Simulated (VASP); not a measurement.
TcBi2: single point with PBEsol

Crystal: TcBi2.

```
Tc Bi
1.0
     0.00000    3.30355    3.30355
     3.30355    0.00000    3.30355
     3.30355    3.30355    0.00000
Tc Bi
1 2
Direct
  0.00000 0.00000 0.00000
  0.25000 0.25000 0.25000
  0.75000 0.75000 0.75000
```

| Item | Value |
| --- | --- |
| Program | VASP 6.6.1 |
| Task | single point |
| Functional | PBEsol |
| Potentials or basis | VASP PAW PBE potentials, release 64 (Tc_pv, Bi_d) |
| Cutoff | 500 eV |
| k mesh | 5 × 5 × 5 |
| Occupations | fermi-dirac, width 0.1 eV |
| Spin | no spin polarisation |
| Dipole correction | no |
| Further INCAR settings | ALGO = Normal; EDIFF = 1e-06; NBANDS = 28 |

- Pressure: 2.0 GPa
- Band gap on the k mesh: zero (an odd number of electrons rules out a gap without spin polarisation)

Levels at points of the mesh, in eV from the Fermi level:
| k point | band 17 | band 18 | band 19 | band 20 | band 21 | band 22 | band 23 | band 24 | band 25 | band 26 |
| --- | --- | --- | --- | --- | --- | --- | --- | --- | --- | --- |
| (0.00, 0.00, 0.00) | -3.99 | -3.99 | -0.74 | -0.74 | 2.33 | 2.33 | 2.33 | 3.50 | 3.50 | 3.50 |

Run time: 24 s on 1 thread of Intel Xeon 8481C, on a shared host, peak memory 0.21 GiB.

Caveat: the PAW data sets were made with another functional, which shifts forces and pressure a little; spin-orbit coupling is left out, which moves the levels of the heavy elements.
